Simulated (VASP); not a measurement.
# HgTe (F-43m) in VASP: single point with LDA

Aim: the single point of HgTe with LDA.

Program: VASP 6.6.1. These are calculated values, not measurements. Logs are shortened: lines on timing, memory, paths and dates and some standing lists are left out, and cuts for length are marked.

### Step 1. The cell of the first run

Symmetry: F-43m, No. 216, cubic system. Conventional cell: a = 6.622 Å, b = 6.622 Å, c = 6.622 Å, α = 90.00°, β = 90.00°, γ = 90.00°. Within 3.8 Å of Hg (site symmetry -43m) lie 4 Te at 2.87 Å. Within 3.8 Å of Te (site symmetry -43m) lie 4 Hg at 2.87 Å.

### Step 2. Single point, LDA (36.30 Å³/atom)

Input file INCAR:

```
SYSTEM = HgTe
PREC     = Accurate       ! precision mode
ENCUT    = 500            ! plane-wave cutoff, eV
EDIFF    = 1E-6           ! SCF threshold, eV
ISMEAR   = 0              ! smearing method
SIGMA    = 0.1            ! smearing width, eV
LREAL    = .False.        ! projectors in reciprocal space
LASPH    = .True.         ! aspherical terms in the spheres
NELM     = 120            ! most SCF steps
ALGO     = Normal         ! electronic algorithm
ISIF     = 2              ! what is computed and relaxed
LWAVE    = .False.        ! write WAVECAR
LCHARG   = .False.        ! write CHGCAR
NBANDS   = 16             ! bands
GGA_COMPAT= .False.
```

Input file KPOINTS:

```
Automatic mesh
0
Gamma
  12 12 12
  0 0 0
```

Input file POSCAR:

```
HgTe
1.0
    0.0000000000      3.3110902177      3.3110902177
    3.3110902177      0.0000000000      3.3110902177
    3.3110902177      3.3110902177      0.0000000000
Hg Te
1 1
Direct
    0.0000000000      0.0000000000      0.0000000000
    0.2500000000      0.2500000000      0.2500000000
```

Potentials or basis: VASP PAW LDA potentials, release 64 (Hg, Te).

Launch:

```console
$ cat potpaw_LDA.64/Hg/POTCAR potpaw_LDA.64/Te/POTCAR > POTCAR
$ mpirun -np 1 vasp_std > vasp.out
```

OUTCAR:

```text
SYSTEM = HgTe
   PREC = Accurate
   ENCUT = 500
   EDIFF = 1E-6
   ISMEAR = 0
   LREAL = .False.
   LASPH = .True.
   NELM = 120
   ISIF = 2

 ion  position               nearest neighbor table
   1  0.000  0.000  0.000-   2 2.87   2 2.87   2 2.87   2 2.87
   2  0.250  0.250  0.250-   1 2.87   1 2.87   1 2.87   1 2.87

  LATTYP: Found a face centered cubic cell.
 ALAT       =     6.6221804354

  Lattice vectors:

 A1 = (   0.0000000000,   3.3110902177,   3.3110902177)
 A2 = (   3.3110902177,   0.0000000000,   3.3110902177)
 A3 = (   3.3110902177,   3.3110902177,   0.0000000000)

Analysis of symmetry for initial positions (statically):
=====================================================================
 Subroutine PRICEL returns:
 Original cell was already a primitive cell.

 Routine SETGRP: Setting up the symmetry group for a
 face centered cubic supercell.

 Subroutine GETGRP returns: Found 24 space group operations
 (whereof 24 operations were pure point group operations)
 out of a pool of 48 trial point group operations.

The static configuration has the point symmetry T_d .

Analysis of symmetry for dynamics (positions and initial velocities):
=====================================================================
 Subroutine PRICEL returns:
 Original cell was already a primitive cell.

 Routine SETGRP: Setting up the symmetry group for a
 face centered cubic supercell.

 Subroutine GETGRP returns: Found 24 space group operations
 (whereof 24 operations were pure point group operations)
 out of a pool of 48 trial point group operations.

The dynamic configuration has the point symmetry T_d .

 Subroutine INISYM returns: Found 24 space group operations
 (whereof 24 operations are pure point group operations),
 and found     1 'primitive' translations

----------------------------------------------------------------------------------------

                                     Primitive cell

  volume of cell :      72.6011

  direct lattice vectors                    reciprocal lattice vectors
     0.000000000  3.311090218  3.311090218    -0.151007664  0.151007664  0.151007664
     3.311090218  0.000000000  3.311090218     0.151007664 -0.151007664  0.151007664
     3.311090218  3.311090218  0.000000000     0.151007664  0.151007664 -0.151007664

  length of vectors
     4.682588692  4.682588692  4.682588692     0.261552947  0.261552947  0.261552947

  position of ions in fractional coordinates (direct lattice)
     0.000000000  0.000000000  0.000000000
     0.250000000  0.250000000  0.250000000

[... 77 lines left out ...]
   LREAL  =      F    real-space projection
   EDIFFG = 0.1E-04   stopping-criterion for IOM
   NSW    =      0    number of steps for IOM
   IBRION =     -1    ionic relax: 0-MD 1-quasi-New 2-CG
   NFREE  =      0    steps in history (QN), initial steepest desc. (CG)
   ISIF   =      2    stress and relaxation
   ISYM   =      2    0-nonsym 1-usesym 2-fastsym
   POTIM  = 0.5000    time-step for ionic-motion
   TEBEG  =    0.0;   TEEND  =   0.0 temperature during run
   PSTRESS=    0.0 pullay stress
   NELECT =      18.0000    total number of electrons
   NUPDOWN=      -1.0000    fix difference up-down
   EMIN   =  10.00;   EMAX   =-10.00  energy-range for DOS
   EFERMI =   0.00;   METHOD = LEGACY
   ISMEAR =     0;   SIGMA  =   0.10  broadening in eV -4-tet -1-fermi 0-gaus
   EFERMI_NEDOS =   21; number of points for ismear=-14 and -15
   IALGO  =     38    algorithm
   IMIX   =      4    mixing-type and parameters
     AMIX     =   0.40;   BMIX     =  1.00
     AMIX_MAG =   1.60;   BMIX_MAG =  1.00
  volume/ion in A,a.u.               =      36.30       244.97
  Fermi-wavevector in a.u.,A,eV,Ry     =   1.028453  1.943495 14.391108  1.057717
  Thomas-Fermi vector in A             =   2.162451
   LORBIT       =      0    0 simple, 1 ext, 2 COOP (PROOUT), +10 PAW based schemes
   GGA     = CA    functional components
   LHFCALC =     F    Hartree Fock is set to
   AEXX    =    0.0000 exact exchange contribution
   IVDW    =     0    specifies the selected vdW correction
   LEPSILON=     F    determine dielectric tensor
   LRPA    =     F    only Hartree local field effects (RPA)
 non-spin polarized calculation
 Gauss-broadening in eV      SIGMA  =   0.10
  energy-cutoff  :      500.00
  volume of cell :       72.60
 maximum number of plane-waves:      1868
 NGX is ok and might be reduce to    36

 number of electron      17.9999999 magnetization

 Free energy of the ion-electron system (eV)
  ---------------------------------------------------
  ext. energy  EPLUGINS =         0.00000000
  ---------------------------------------------------
  free energy    TOTEN  =        -4.98124292 eV

  energy without entropy =       -4.98107985  energy(sigma->0) =       -4.98116138

 E-fermi :   2.2243     XC(G=0):  -8.7861

 val. band max:        2.1547485229   @ k =   0.0000   0.0000   0.0000
 cond. band min:       2.4758579984   @ k =   0.0833   0.0000   0.0000
 fundamental gap:      0.3211094755
 Fermi energy:         2.2243425085

 k-point     1 :       0.0000    0.0000    0.0000
  band No.  band energies     occupation
      1      -9.3955      2.00000
      2      -4.8198      2.00000
      3      -4.8198      2.00000
      4      -4.8198      2.00000
      5      -4.3704      2.00000
      6      -4.3704      2.00000
[... 433 lines left out ...]
      3      -4.6757      2.00000
      4      -4.3835      2.00000
      5      -4.3614      2.00000
      6      -4.0923      2.00000
[... 8 lines left out ...]
     15      11.3294      0.00000
     16      11.4905      0.00000

 [... further k-points ...]

------------------------ aborting loop because EDIFF is reached ----------------------------------------

  FORCE on cell =-STRESS in cart. coord.  units (eV):
  Direction    XX          YY          ZZ          XY          YZ          ZX
  --------------------------------------------------------------------------------------
  -------------------------------------------------------------------------------------
  Total       -1.4017635     -1.4017635     -1.4017635     -0.0000000     -0.0000000      0.0000000
  in kB      -30.9344417    -30.9344417    -30.9344417     -0.0000000     -0.0000000      0.0000000
  external PRESSURE =     -30.9344417 kB  Pullay stress =       0.0000000 kB

 VOLUME and BASIS-vectors are now :
 -----------------------------------------------------------------------------
  energy-cutoff  :      500.00
  volume of cell :       72.60
      direct lattice vectors                 reciprocal lattice vectors
     0.000000000  3.311090218  3.311090218    -0.151007664  0.151007664  0.151007664
     3.311090218  0.000000000  3.311090218     0.151007664 -0.151007664  0.151007664
     3.311090218  3.311090218  0.000000000     0.151007664  0.151007664 -0.151007664

 POSITION                                       TOTAL-FORCE (eV/Angst)
 -----------------------------------------------------------------------------------
      0.00000      0.00000      0.00000         0.000000     -0.000000      0.000000
      1.65555      1.65555      1.65555        -0.000000      0.000000     -0.000000
 -----------------------------------------------------------------------------------
    total drift:                                0.000000      0.000000      0.000000

  FREE ENERGIE OF THE ION-ELECTRON SYSTEM (eV)
  ---------------------------------------------------
  free  energy   TOTEN  =        -4.9812429160 eV

  energy  without entropy=       -4.9810798526  energy(sigma->0) =       -4.98116138
```

stdout:

```text
POSCAR found type information on POSCAR HgTe
 POSCAR found :  2 types and       2 ions
 scaLAPACK will be used
 LDA part: xc-table for (Slater(with rela. corr.)+CA(PZ))
 , standard interpolation
 POSCAR, INCAR and KPOINTS ok, starting setup
 FFT: planning ... GRIDC
 FFT: planning ... GRID_SOFT
 FFT: planning ... GRID
 WAVECAR not read
 entering main loop
```

It took 1.9 min on 1 thread of Intel Xeon 8481C, shared host; peak memory 0.23 GiB.

What came out:

| Property | Result |
| --- | --- |
| Free energy | -4.9812 eV |
| Pressure | -3.1 GPa |
| Band gap on the k mesh | zero (filled and empty bands touch) |

Caveat: the cell stands under tension; semilocal functionals underestimate gaps, and a narrow one can read as zero; spin-orbit coupling is left out, which moves the levels of the heavy elements.

The gap in the log of VASP goes by the Fermi energy; the results here count the filled bands.